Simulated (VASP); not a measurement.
Write the native input for VASP 6.6.1 that does the following.

```
Task                   : single point
Functional             : LDA
Potentials or basis    : VASP PAW LDA potentials, release 64 (B, Os, Sc_sv)
Cutoff                 : 520 eV
k mesh                 : 5 × 2 × 1
Occupations            : gaussian, width 0.1 eV
Spin                   : no spin polarisation
Dipole correction      : no
Further INCAR settings : LREAL = Auto; ALGO = Normal; EDIFF = 1e-06; NBANDS = 61
```

The structure of ScB4Os3 lies in POSCAR:

```
ScB4Os3
1.0
   -3.0460270000      0.0000000000      0.0000000000
   -0.2368220000     10.1565680000      0.0000000000
    0.0000000000      0.0000000000    -14.3172300000
B Os Sc
8 6 2
Direct
    0.3474913442      0.2271747701      0.9794349885
    0.2614586792      0.7687115372      0.7249629991
    0.3575378915      0.2611452018      0.7325999512
    0.3237766177      0.7508875045      0.9628218587
    0.7909402878      0.1138134456      0.9815163268
    0.8830614690      0.6117587161      0.7213196966
    0.8264523748      0.9096399492      0.7204393587
    0.8681319522      0.3961187480      0.9784642001
    0.3899824166      0.6075239195      0.5947654679
    0.8318973980      0.1176624821      0.6777910252
    0.8109891556      0.4058116876      0.6919423659
    0.4219087270      0.8965536390      0.6069502271
    0.8305337361      0.2506558318      0.8638476856
    0.8799179376      0.7501972123      0.8442554181
    0.3175537265      0.9954935565      0.8581504243
    0.3457662663      0.4871364028      0.8645591361
```

The input as run:

INCAR

```
PREC = Accurate
ENCUT = 520
EDIFF = 1E-6
ISMEAR = 0
SIGMA = 0.1
LREAL = Auto
LASPH = T
NELM = 100
ALGO = Normal
ISIF = 2
LWAVE = F
LCHARG = T
LELF = T
LVHAR = T
NBANDS = 61
```

KPOINTS

```
Automatic mesh
0
Gamma
  5 2 1
```

Potentials or basis: VASP PAW LDA potentials, release 64 (B, Os, Sc_sv).

Command:

```console
$ cat potpaw_LDA.64/B/POTCAR potpaw_LDA.64/Os/POTCAR potpaw_LDA.64/Sc_sv/POTCAR > POTCAR
$ mpirun -np 1 vasp_std > vasp.out
```

Results of the run:

| Property | Result |
| --- | --- |
| Largest force | 5.342 eV/Å |
| Band gap on the k mesh | zero (bands 47 and 48 overlap by 0.26 eV) |

Caveat: the k points lie up to 0.41 Å⁻¹ apart; there is no dipole correction, which matters where the two faces differ; spin-orbit coupling is left out, which moves the levels of the heavy elements.

It took 4.4 min on 1 thread of Intel(R) Xeon(R) 6975P-C (Granite Rapids), on a shared host, peak memory 0.4 GiB.
